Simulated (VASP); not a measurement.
The system is BaTiO3.

```
CELL_PARAMETERS angstrom
3.99000 0.00000 0.00000
0.00000 3.99000 0.00000
0.00000 0.00000 3.99000
ATOMIC_POSITIONS crystal
Ba 0.00000 0.00000 0.00000
Ti 0.50000 0.50000 0.50000
O 0.50000 0.50000 0.00000
O 0.00000 0.50000 0.50000
O 0.50000 0.00000 0.50000
```

- Program: VASP 6.6.1
- Task: relaxation of cell and atoms
- Functional: LDA
- Potentials or basis: VASP PAW LDA potentials, release 64 (Ba_sv, Ti_sv, O)
- Cutoff: 600 eV
- k mesh: 8 × 8 × 8
- Occupations: gaussian, width 0.02 eV
- Spin: no spin polarisation

At the start: pressure -5.5 GPa; volume 12.70 Å³/atom.

Task: How do energy, volume and symmetry change on relaxing?

Result: Over 6 steps the energy falls by 6.7 meV/atom and the volume is 12.32 Å³/atom (-3.0 %); space group Pm-3m (No. 221, to 0.1 Å) before and after.

The path:
| step | energy change (eV) | largest force (eV/Å) | pressure (GPa) | volume (Å³) |
| --- | --- | --- | --- | --- |
| 1 | 0.0000 | 0.0000 | -5.49 | 63.52 |
| 2 | 0.0089 | 0.0000 | 6.94 | 59.60 |
| 3 | -0.0335 | 0.0000 | -0.04 | 61.63 |
| 4 | -0.0335 | 0.0000 | 0.07 | 61.60 |
| 5 | -0.0335 | 0.0000 | -0.07 | 61.64 |
| 6 | -0.0335 | 0.0000 | 0.00 | 61.62 |

Final structure:
```xyz
5
Lattice="3.9498 0.0000 0.0000 0.0000 3.9498 0.0000 0.0000 0.0000 3.9498" Properties=species:S:1:pos:R:3 pbc="T T T"
Ba    0.0000    0.0000    0.0000
Ti    1.9749    1.9749    1.9749
O     1.9749    1.9749    0.0000
O     0.0000    1.9749    1.9749
O     1.9749    0.0000    1.9749
```

The LDA cell relaxation behind this (5 atoms in its input) needed 2.7 min of wall time on one MPI rank of Intel Xeon (Emerald Rapids). Launch command: `mpirun -np 1 vasp_std > vasp.out`. The host was shared with other jobs, which can slow a run.
